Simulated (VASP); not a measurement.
Input of a VASP 6.6.1 run:

INCAR

```
  ALGO = Normal
  EDIFF = 1E-7
  ENCUT = 520
  GGA = PE
  GGA_COMPAT = False
  ISIF = 2
  ISMEAR = -1
  LASPH = True
  LCHARG = False
  LMAXMIX = 6
  LORBIT = 11
  LORBMOM = True
  LREAL = False
  LSORBIT = True
  LWAVE = False
  MAGMOM = 0 0 0
  NBANDS = 23
  NELM = 150
  PREC = Accurate
  SIGMA = 0.03
```

The input KPOINTS:

```
k-points
0
Gamma
  13 13 13
```

Contents of POSCAR:

```
Th
1.0
   -2.0550000000      2.0550000000      2.0550000000
    2.0550000000     -2.0550000000      2.0550000000
    2.0550000000      2.0550000000     -2.0550000000
Th
1
Direct
    0.0000000000      0.0000000000      0.0000000000
```

Potentials or basis: VASP PAW PBE potentials, release 64 (Th).

Launch:

```sh
$ cat potpaw_PBE.64/Th/POTCAR > POTCAR
$ mpirun -np 1 vasp_ncl > vasp.out
```

Problem. What does it give for the net moment?

Solution. 0.00 μB per cell.

Problem. Predict the pressure.

Solution. -4.3 GPa.

Moments on the atoms (μB; x, y, z):
```
Th  0.00 0.00 0.00
```

Caveat: the cell stands under tension.

Run time: the PBE single point with spin-orbit coupling behind this took 91 s (wall time) on one MPI rank of Intel Xeon 6975P-C (Granite Rapids). The host was shared, so the time is rough.
